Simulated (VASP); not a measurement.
Input of a VASP 6.6.1 run:

The input INCAR:

```
PREC = Accurate
ENCUT = 520
EDIFF = 1E-6
ISMEAR = 0
SIGMA = 0.15
LREAL = F
LASPH = T
NELM = 80
ALGO = Fast
ISIF = 2
LWAVE = F
LCHARG = F
GGA = PS
NBANDS = 18
```

Contents of KPOINTS:

```
Automatic mesh
0
Gamma
  20 20 18
```

The input POSCAR:

```
Cu
1.0
    1.3483111555     -4.3950078047      0.0000000000
    1.3483111555      4.3950078047      0.0000000000
    0.0000000000      0.0000000000      2.4675572805
Cu
2
Direct
    0.1338543804      0.8661456196      0.2500000000
    0.8661456196      0.1338543804      0.7500000000
```

Potentials or basis: VASP PAW PBE potentials, release 64 (Cu).

The run is started by

```bash
$ cat potpaw_PBE.64/Cu/POTCAR > POTCAR
$ mpirun -np 1 vasp_std > vasp.out
```

Question: Estimate the pressure.

Answer: -16.8 GPa.

Question: Estimate the band gap on the k mesh.

Answer: Zero (bands 11 and 12 overlap by 5.30 eV).

Forces on the atoms (eV/Å):
```
Cu   0.000 -0.190  0.000
Cu   0.000  0.190  0.000
```

Caveat: the cell differs from its parent crystal (normal strain along x +0.1100, normal strain along y +0.1100); the stress differs along the axes, from -21 to -9 GPa; the PAW data sets were made with another functional, which shifts forces and pressure a little.

The PBEsol single point behind this (2 atoms in its input) took 20 min on one MPI rank of AMD EPYC 7R13. The host was shared with other jobs, which can slow a run.
